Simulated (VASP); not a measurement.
Runs of VASP 6.6.1 on Th. The structure is that of space group Im-3m (No. 229), or close to it. The cells are those of the table. 

| level | spin | cell | smearing | gap on the mesh (eV) | pressure (GPa) |
| --- | --- | --- | --- | --- | --- |
| PBE | off | a = 3.512, b = 3.512, c = 3.607 Å, angles 109.5, 109.5, 108.4°, 1 atom | fermi-dirac 0.05 eV | none | -3.2 |
| PBEsol | off | a = 3.524, b = 3.535, c = 3.589 Å, angles 109.7, 108.8, 109.1°, 1 atom | methfessel-paxton 0.1 eV | none | (a) |
| revPBE | non-collinear, zero start, SOC | a = 3.559 Å, angles 109.5°, 1 atom | gaussian 0.01 eV | - | -3.2 |
| revPBE | off | a = 3.497 Å, angles 109.5°, 1 atom | fermi-dirac 0.05 eV | none | 0.2 |
| PBE | off | a = 3.606 Å, angles 109.5°, 1 atom | fermi-dirac 0.05 eV | none | -4.9 |

Alike in all rows: task single point; potentials or basis VASP PAW PBE potentials, release 64 (Th); k mesh 9 × 9 × 9; cutoff (eV) 500.

Estimate the missing entries.

(a) -6.1.

Caveats: the cell stands under tension (at least some runs); spin-orbit coupling is left out, which moves the levels of the heavy elements (at least some runs); the PAW data sets were made with another functional, which shifts forces and pressure a little (at least some runs).

A k mesh can miss the band edges, and rows without SOC leave out spin-orbit coupling on Th.

A gap of «none» marks levels without a gap at the run's occupations.

Wall times: revPBE single point, 15 s; PBE single point (2 runs), 13 to 28 s each; revPBE single point with spin-orbit coupling, 64 s; PBEsol single point, 2 min. They ran on one MPI rank of various AMD EPYC and Intel Xeon processors. Launch command of the longest: `mpirun -np 1 vasp_std > vasp.out`. The times give a sense of scale, and aren't a controlled comparison. The hosts were shared with other jobs, which can slow a run.
